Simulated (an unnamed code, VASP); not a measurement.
**EuOs3 in VASP and in the unnamed code**

The input INCAR:

```
PREC = Accurate ; ENCUT = 520
EDIFF = 1E-6 ; ISMEAR = 0
SIGMA = 0.05 ; LREAL = False
LASPH = True ; NELM = 150
ALGO = Normal ; ISIF = 2
LWAVE = False ; LCHARG = False
ISPIN = 2 ; MAGMOM = 6.73 0 0 0
LORBIT = 11 ; LMAXMIX = 6
GGA = PE ; NBANDS = 32
```

The input KPOINTS:

```
regular mesh
0
Gamma
  8 8 8
```

Contents of POSCAR:

```
EuOs3
1.0
    4.0634282070      0.0203171410      0.0000000000
    0.0203171410      4.0634282070      0.0000000000
    0.0000000000      0.0000000000      4.0634282070
Eu Os
1 3
Direct
    0.0000000000      0.0000000000      0.0000000000
    0.0000000000      0.5000000000      0.5000000000
    0.5000000000      0.5000000000      0.0000000000
    0.5000000000      0.0000000000      0.5000000000
```

Input for the unnamed code:

```yaml
crystal:
  lattice:
    - [4.063428207, 0.020317141, 0.0]
    - [0.020317141, 4.063428207, 0.0]
    - [0.0, 0.0, 4.063428207]
  atoms:
    - { symbol: Eu, position: [0.0, 0.0, 0.0], spin: 6.73 }
    - { symbol: Os, position: [0.0, 0.5, 0.5] }
    - { symbol: Os, position: [0.5, 0.5, 0.0] }
    - { symbol: Os, position: [0.5, 0.0, 0.5] }
basis:
  ecutwfc: 420
  ecutrho_ratio: 4
kpoints:
  mp_grid: { grid: [8, 8, 8] }
hamiltonian:
  xc: pbe
scf:
  occupations: { method: gaussian, width: 0.05 }
output:
  forces: true
  stress: true
  eigenvalues: true
  populations: true
magnetization:
  spin_polarized: true
```

Change from the starting cell: strain e6 = +0.01, atoms carried along.

Alike in both runs: task single point; functional PBE; k mesh 8 × 8 × 8; occupations gaussian, width 0.05 eV; collinear spin.

|  | VASP | unnamed code |
| --- | --- | --- |
| version | VASP 6.6.1 | unnamed code |
| potentials or method | VASP PAW PBE potentials, release 64 (Eu, Os) | scalar-relativistic, plane waves, PAW |
| plane-wave cutoff (eV) | 520 | 420 |
| valence electrons in the cell | 41 | 65 |

|  | VASP | unnamed code | unnamed code less VASP |
| --- | --- | --- | --- |
| gap on the k mesh at the Fermi level (eV) | none | none | - |
| pressure (GPa) | 0.8 | 0.0 | -0.83 |
| traceless stress, the component that is largest in VASP (GPa) | -0.90 | -0.90 | +0.005 |
| net moment per atom (μB) | 1.35 | 1.35 | -0.001 |
| size of the moment on the site where the two differ most (μB) | 6.07 | 6.11 | +0.045 |

Site moments also hang on the region over which each program counts them. A gap of «none» marks a metal or a gap that the smearing closes. VASP's potentials hold 41 valence electrons a cell and the unnamed code's 65, so a difference there can come from the potentials and not from the codes.

Neither program's run includes spin-orbit coupling.

Run times:

|  | VASP | unnamed code |
| --- | --- | --- |
| wall time | not given | 64 s |
| run on | 1 core | 2 threads |
| processor | AMD EPYC 7R13 | Arm Neoverse N1 |
| launch command | `mpirun -np 1 vasp_std > vasp.out` | `dft run input.yaml --threads 2 --pin off --max-ram 2662MiB --backend cpu --events-out ev --progress --plain --runs-dir out` |

Each time is that of a single run on a shared host, so it is rough. A time includes anything else that the run computed. The unnamed code was a development build. These times show the scale of the cost.
